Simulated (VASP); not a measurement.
# SiC3 (R-3m) in VASP: notebook

SiC3 is run at these levels: PBE; tasks: single point.

All numbers are computed with VASP 6.6.1; they aren't measurements. Logs are shortened: lines on timing, memory, paths and dates and some standing lists are left out, and cuts for length are marked.

### 1 The cell of the first run

Symmetry: R-3m, No. 166, trigonal system. Conventional cell: a = 5.631 Å, b = 5.631 Å, c = 9.984 Å, α = 90.00°, β = 90.00°, γ = 120.00°. Within 2.5 Å of Si (site symmetry 3m) lie 3 C at 1.88 Å and 1 Si at 2.46 Å. C (site symmetry m) has 2 C at 1.42 Å and 1 Si at 1.88 Å within 1.9 Å.

### 2 Single point, PBE

INCAR reads:

```
PREC = Accurate
ENCUT = 520
EDIFF = 1E-7
ISMEAR = 0
SIGMA = 0.01
LREAL = F
LASPH = T
NELM = 100
ALGO = Normal
ISIF = 2
LWAVE = F
LCHARG = F
GGA = PE
NBANDS = 26
```

KPOINTS reads:

```
Automatic mesh
0
Gamma
  6 6 6
```

POSCAR reads:

```
SiC3
1.0
    2.8156692008      1.6256273710      3.3278717372
   -2.8156692008      1.6256273710      3.3278717372
    0.0000000000     -3.2512547420      3.3278717372
Si C
2 6
Direct
    0.6230389363      0.6230389363      0.6230389363
    0.3769610637      0.3769610637      0.3769610637
    0.7091837810      0.1459780594      0.1459780594
    0.8540219406      0.2908162190      0.8540219406
    0.1459780594      0.7091837810      0.1459780594
    0.2908162190      0.8540219406      0.8540219406
    0.1459780594      0.1459780594      0.7091837810
    0.8540219406      0.8540219406      0.2908162190
```

Potentials or basis: VASP PAW PBE potentials, release 64 (Si, C).

The run is started by

```sh
cat potpaw_PBE.64/Si/POTCAR potpaw_PBE.64/C/POTCAR > POTCAR
mpirun -np 1 vasp_std > vasp.out
```

OUTCAR:

```text
PREC = Accurate
   ENCUT = 520
   EDIFF = 1E-7
   ISMEAR = 0
   LREAL = F
   LASPH = T
   NELM = 100
   ISIF = 2
   GGA = PE

 ion  position               nearest neighbor table
   1  0.623  0.623  0.623-   8 1.88   6 1.88   4 1.88   2 2.46
   2  0.377  0.377  0.377-   7 1.88   5 1.88   3 1.88   1 2.46
   3  0.709  0.146  0.146-   4 1.42   8 1.42   2 1.88
   4  0.854  0.291  0.854-   3 1.42   7 1.42   1 1.88
   5  0.146  0.709  0.146-   6 1.42   8 1.42   2 1.88
   6  0.291  0.854  0.854-   5 1.42   7 1.42   1 1.88
   7  0.146  0.146  0.709-   4 1.42   6 1.42   2 1.88
   8  0.854  0.854  0.291-   3 1.42   5 1.42   1 1.88

  LATTYP: Found a trigonal (rhomboedric) cell.
 ALAT       =     4.6524603918
 COS(alpha) =     0.2674658307

  Lattice vectors:

 A1 = (   2.8156692008,   1.6256273710,   3.3278717372)
 A2 = (  -2.8156692008,   1.6256273710,   3.3278717372)
 A3 = (   0.0000000000,  -3.2512547420,   3.3278717372)

Analysis of symmetry for initial positions (statically):
=====================================================================
 Subroutine PRICEL returns:
 Original cell was already a primitive cell.

 Routine SETGRP: Setting up the symmetry group for a
 trigonal (rhombohedral) supercell.

 Subroutine GETGRP returns: Found 12 space group operations
 (whereof 12 operations were pure point group operations)
 out of a pool of 12 trial point group operations.

The static configuration has the point symmetry D_3d.

Analysis of symmetry for dynamics (positions and initial velocities):
=====================================================================
 Subroutine PRICEL returns:
 Original cell was already a primitive cell.

 Routine SETGRP: Setting up the symmetry group for a
 trigonal (rhombohedral) supercell.

 Subroutine GETGRP returns: Found 12 space group operations
 (whereof 12 operations were pure point group operations)
 out of a pool of 12 trial point group operations.

The dynamic configuration has the point symmetry D_3d.

 Subroutine INISYM returns: Found 12 space group operations
 (whereof 12 operations are pure point group operations),
 and found     1 'primitive' translations

----------------------------------------------------------------------------------------

                                     Primitive cell

  volume of cell :      91.3946

  direct lattice vectors                    reciprocal lattice vectors
     2.815669201  1.625627371  3.327871737     0.177577678  0.102524520  0.100164117
    -2.815669201  1.625627371  3.327871737    -0.177577678  0.102524520  0.100164117
     0.000000000 -3.251254742  3.327871737     0.000000000 -0.205049041  0.100164117

  length of vectors
     4.652460392  4.652460392  4.652460392     0.228205958  0.228205958  0.228205958

  position of ions in fractional coordinates (direct lattice)
     0.623038936  0.623038936  0.623038936
     0.376961064  0.376961064  0.376961064
     0.709183781  0.145978059  0.145978059
     0.854021941  0.290816219  0.854021941
     0.145978059  0.709183781  0.145978059
     0.290816219  0.854021941  0.854021941
     0.145978059  0.145978059  0.709183781
     0.854021941  0.854021941  0.290816219

  ion indices of the primitive-cell ions
   primitive index   ion index
                 1           1
                 2           2
                 3           3
                 4           4
                 5           5
                 6           6
                 7           7
                 8           8

----------------------------------------------------------------------------------------

 KPOINTS: Automatic mesh

Automatic generation of k-mesh.
 Grid dimensions read from file:
 generate k-points for:    6    6    6

 Generating k-lattice:

  Cartesian coordinates                     Fractional coordinates (reciprocal lattice)
     0.029596280  0.017087420  0.016694019     0.166666667 -0.000000000 -0.000000000
    -0.029596280  0.017087420  0.016694019    -0.000000000  0.166666667 -0.000000000
     0.000000000 -0.034174840  0.016694019    -0.000000000 -0.000000000  0.166666667

  Length of vectors
     0.038034326  0.038034326  0.038034326

  Shift w.r.t. Gamma in fractional coordinates (k-lattice)
     0.000000000  0.000000000  0.000000000

 Subroutine IBZKPT returns following result:
 ===========================================

 Found     32 irreducible k-points:

 Following reciprocal coordinates:
            Coordinates               Weight
  0.000000  0.000000  0.000000      1.000000
  0.166667  0.000000  0.000000      6.000000
  0.333333  0.000000  0.000000      6.000000
  0.500000  0.000000  0.000000      3.000000
  0.166667  0.166667  0.000000      6.000000
  0.333333  0.166667  0.000000     12.000000
[... 16 lines left out ...]
  0.500000  0.500000  0.166667      6.000000
 -0.333333  0.500000  0.166667     12.000000
 [... further k-points ...]
   k-points           NKPTS =     32   k-points in BZ     NKDIM =     32   number of bands    NBANDS=     26
   number of dos      NEDOS =    301   number of ions     NIONS =      8
   total plane-waves  NPLWV =  46656
   dimension x,y,z NGX =    36 NGY =   36 NGZ =   36
   dimension x,y,z NGXF=    72 NGYF=   72 NGZF=   72
   ions per type =               2   6
   NGX,Y,Z   is equivalent  to a cutoff of  12.86, 12.86, 12.86 a.u.
   NGXF,Y,Z  is equivalent  to a cutoff of  25.73, 25.73, 25.73 a.u.
 SYSTEM =  unknown system
   PREC   = accura    normal or accurate (medium, high low for compatibility)
   ISTART =      0    job   : 0-new  1-cont  2-samecut
   ICHARG =      2    charge: 1-file 2-atom 10-const
   ISPIN  =      1    spin polarized calculation?
   LNONCOLLINEAR =      F non collinear calculations
   LSORBIT =      F    spin-orbit coupling
   LASPH  =      T    aspherical Exc in radial PAW
   ENCUT  =  520.0 eV  38.22 Ry    6.18 a.u.   8.65  8.65  8.65*2*pi/ulx,y,z
   NELM   =    100;   NELMIN=  2; NELMDL= -5     # of ELM steps
   EDIFF  = 0.1E-06   stopping-criterion for ELM
   LREAL  =      F    real-space projection
   EDIFFG = 0.1E-05   stopping-criterion for IOM
   NSW    =      0    number of steps for IOM
   IBRION =     -1    ionic relax: 0-MD 1-quasi-New 2-CG
   NFREE  =      0    steps in history (QN), initial steepest desc. (CG)
   ISIF   =      2    stress and relaxation
   ISYM   =      2    0-nonsym 1-usesym 2-fastsym
   POTIM  = 0.5000    time-step for ionic-motion
   TEBEG  =    0.0;   TEEND  =   0.0 temperature during run
   PSTRESS=    0.0 pullay stress
   NELECT =      32.0000    total number of electrons
   NUPDOWN=      -1.0000    fix difference up-down
   EMIN   =  10.00;   EMAX   =-10.00  energy-range for DOS
   EFERMI =   0.00;   METHOD = LEGACY
   ISMEAR =     0;   SIGMA  =   0.01  broadening in eV -4-tet -1-fermi 0-gaus
   EFERMI_NEDOS =   21; number of points for ismear=-14 and -15
   IALGO  =     38    algorithm
   IMIX   =      4    mixing-type and parameters
     AMIX     =   0.40;   BMIX     =  1.00
     AMIX_MAG =   1.60;   BMIX_MAG =  1.00
  volume/ion in A,a.u.               =      11.42        77.10
  Fermi-wavevector in a.u.,A,eV,Ry     =   1.153855  2.180470 18.114551  1.331382
  Thomas-Fermi vector in A             =   2.290496
   LORBIT       =      0    0 simple, 1 ext, 2 COOP (PROOUT), +10 PAW based schemes
   GGA     = PE    functional components
   LHFCALC =     F    Hartree Fock is set to
   AEXX    =    0.0000 exact exchange contribution
   IVDW    =     0    specifies the selected vdW correction
   LEPSILON=     F    determine dielectric tensor
   LRPA    =     F    only Hartree local field effects (RPA)
 non-spin polarized calculation
 Gauss-broadening in eV      SIGMA  =   0.01
  energy-cutoff  :      520.00
  volume of cell :       91.39
 maximum number of plane-waves:      2481
 NGX is ok and might be reduce to    36

 number of electron      31.9999999 magnetization

 Free energy of the ion-electron system (eV)
  ---------------------------------------------------
  ext. energy  EPLUGINS =         0.00000000
  ---------------------------------------------------
  free energy    TOTEN  =       -63.77455408 eV

  energy without entropy =      -63.77455408  energy(sigma->0) =      -63.77455408

 E-fermi :   4.9434     XC(G=0):  -9.9895

 val. band max:        4.8319174578   @ k =   0.5000   0.5000   0.0000
 cond. band min:       5.7282014084   @ k =   0.0000   0.0000   0.0000
 fundamental gap:      0.8962839507
 Fermi energy:         4.9434073355

 k-point     1 :       0.0000    0.0000    0.0000
  band No.  band energies     occupation
      1     -12.3592      2.00000
      2      -8.7483      2.00000
      3      -8.7483      2.00000
      4      -5.6070      2.00000
      5      -5.6070      2.00000
      6      -5.5164      2.00000
[... 18 lines left out ...]
     25      12.2349      0.00000
     26      12.8872      0.00000

 k-point     2 :       0.1667    0.0000    0.0000
  band No.  band energies     occupation
      1     -12.2673      2.00000
      2      -9.0697      2.00000
      3      -8.7791      2.00000
      4      -5.8059      2.00000
      5      -5.4500      2.00000
      6      -5.0954      2.00000
[... 18 lines left out ...]
     25      12.2212      0.00000
     26      13.1378      0.00000

 k-point     3 :       0.3333    0.0000    0.0000
  band No.  band energies     occupation
      1     -12.0437      2.00000
      2      -9.6522      2.00000
      3      -8.8364      2.00000
      4      -6.0944      2.00000
      5      -5.0896      2.00000
      6      -4.1576      2.00000
[... 572 lines left out ...]
 k-point    23 :       0.5000    0.5000    0.1667
  band No.  band energies     occupation
      1     -11.8658      2.00000
      2      -9.4582      2.00000
      3      -9.0691      2.00000
      4      -6.6731      2.00000
      5      -5.0693      2.00000
      6      -3.4970      2.00000
[... 18 lines left out ...]
     25      13.3974      0.00000
     26      13.3982      0.00000

 k-point    24 :      -0.3333    0.5000    0.1667
  band No.  band energies     occupation
      1     -11.7963      2.00000
      2      -9.5751      2.00000
      3      -9.2999      2.00000
      4      -6.4280      2.00000
      5      -5.1178      2.00000
      6      -2.7202      2.00000
[... 18 lines left out ...]
     25      12.8337      0.00000
     26      13.0999      0.00000

 [... further k-points ...]
[... 5 lines left out ...]
  --------------------------------------------------------------------------------------
  -------------------------------------------------------------------------------------
  Total        0.1547207      0.1547207     -0.0525246      0.0000000     -0.0000000      0.0000000
  in kB        2.7123044      2.7123044     -0.9207730      0.0000000     -0.0000000      0.0000000
  external PRESSURE =       1.5012786 kB  Pullay stress =       0.0000000 kB

 VOLUME and BASIS-vectors are now :
 -----------------------------------------------------------------------------
  energy-cutoff  :      520.00
  volume of cell :       91.39
      direct lattice vectors                 reciprocal lattice vectors
     2.815669201  1.625627371  3.327871737     0.177577678  0.102524520  0.100164117
    -2.815669201  1.625627371  3.327871737    -0.177577678  0.102524520  0.100164117
     0.000000000 -3.251254742  3.327871737     0.000000000 -0.205049041  0.100164117

 POSITION                                       TOTAL-FORCE (eV/Angst)
 -----------------------------------------------------------------------------------
      0.00000      0.00000      6.22018         0.000000      0.000000     -0.001137
      0.00000      0.00000      3.76343         0.000000      0.000000      0.001137
      1.58580      0.91556      3.33167        -0.045351     -0.026184      0.004184
      1.58580     -0.91556      6.65195        -0.045351      0.026184     -0.004184
     -1.58580      0.91556      3.33167         0.045351     -0.026184      0.004184
     -1.58580     -0.91556      6.65195         0.045351      0.026184     -0.004184
      0.00000     -1.83113      3.33167         0.000000      0.052367      0.004184
      0.00000      1.83113      6.65195         0.000000     -0.052367     -0.004184
 -----------------------------------------------------------------------------------
    total drift:                               -0.000000     -0.000000      0.000000

  FREE ENERGIE OF THE ION-ELECTRON SYSTEM (eV)
  ---------------------------------------------------
  free  energy   TOTEN  =       -63.7745540758 eV

  energy  without entropy=      -63.7745540758  energy(sigma->0) =      -63.77455408
```

Wall time 1.7 min (1 thread of Intel Xeon 6975P-C (Granite Rapids), shared host); peak memory 0.22 GiB.

What came out:

```yaml
Free_energy: -63.7746 eV
Pressure: 0.2 GPa
Largest_force: 0.053 eV/Å
Band_gap_on_the_k_mesh: 0.90 eV (least direct gap 1.75 eV)
```

Forces on the atoms (eV/Å):
```
Si   0.000  0.000 -0.001
Si   0.000  0.000  0.001
C   -0.045 -0.026  0.004
C   -0.045  0.026 -0.004
C    0.045 -0.026  0.004
C    0.045  0.026 -0.004
C    0.000  0.052  0.004
C    0.000 -0.052 -0.004
```

A k mesh can miss the band edges.

### 3 Single point, PBE

INCAR reads:

```
SYSTEM = SiC3
PREC = Accurate
ENCUT = 520
EDIFF = 1E-6
ISMEAR = 0
SIGMA = 0.02
LREAL = .False.
LASPH = .True.
NELM = 80
ALGO = Normal
ISIF = 2
LWAVE = .False.
LCHARG = .True.
GGA = PE
LELF = .True.
LVHAR = .True.
NBANDS = 26
```

KPOINTS reads:

```
Automatic mesh
0
Gamma
  6 6 6
  0 0 0
```

POSCAR reads:

```
SiC3
1.0
    2.8158357301      1.6257235168      3.3279791258
   -2.8158357301      1.6257235168      3.3279791258
    0.0000000000     -3.2514470335      3.3279791258
Si C
2 6
Direct
    0.6230388063      0.6230388063      0.6230388063
    0.3769611937      0.3769611937      0.3769611937
    0.7091980701      0.1459817851      0.1459817851
    0.8540182149      0.2908019299      0.8540182149
    0.1459817851      0.7091980701      0.1459817851
    0.2908019299      0.8540182149      0.8540182149
    0.1459817851      0.1459817851      0.7091980701
    0.8540182149      0.8540182149      0.2908019299
```

Potentials or basis: VASP PAW PBE potentials, release 64 (Si, C).

The run is started by

```sh
cat potpaw_PBE.64/Si/POTCAR potpaw_PBE.64/C/POTCAR > POTCAR
mpirun -np 1 vasp_std > vasp.out
```

It took 77 s on 1 thread of Intel Xeon 6975P-C (Granite Rapids), shared host; peak memory 0.22 GiB.

Results (log left out):

```
Free energy            : -63.7746 eV
Pressure               : 0.1 GPa
Largest force          : 0.052 eV/Å
Band gap on the k mesh : 0.90 eV (least direct gap 1.75 eV)
```

Forces on the atoms (eV/Å):
```
Si   0.000  0.000 -0.001
Si   0.000  0.000  0.001
C   -0.045 -0.026  0.003
C   -0.045  0.026 -0.003
C    0.045 -0.026  0.003
C    0.045  0.026 -0.003
C    0.000  0.052  0.003
C    0.000 -0.052 -0.003
```

Stress tensor (GPa, compression positive):
```
 0.23  0.00  0.00
 0.00  0.23  0.00
 0.00  0.00 -0.09
```

Levels at points of the mesh, in eV from the valence-band top:
```tsv
k point	band 12	band 13	band 14	band 15	band 16	band 17	band 18	band 19	band 20	band 21
(0.00, 0.00, 0.00)	-2.86	-2.82	-2.82	-1.21	-1.21	0.90	0.90	3.84	3.99	4.43
(0.50, 0.00, 0.00)	-3.73	-3.72	-2.87	-2.61	-1.63	2.97	3.10	3.66	5.45	6.14
(0.50, 0.50, 0.00)	-3.96	-3.71	-2.39	-0.94	0.00	1.75	1.97	4.95	5.55	5.72
(0.50, 0.50, 0.50)	-2.65	-2.65	-0.95	-0.79	-0.79	2.31	2.31	3.36	4.32	4.32
```
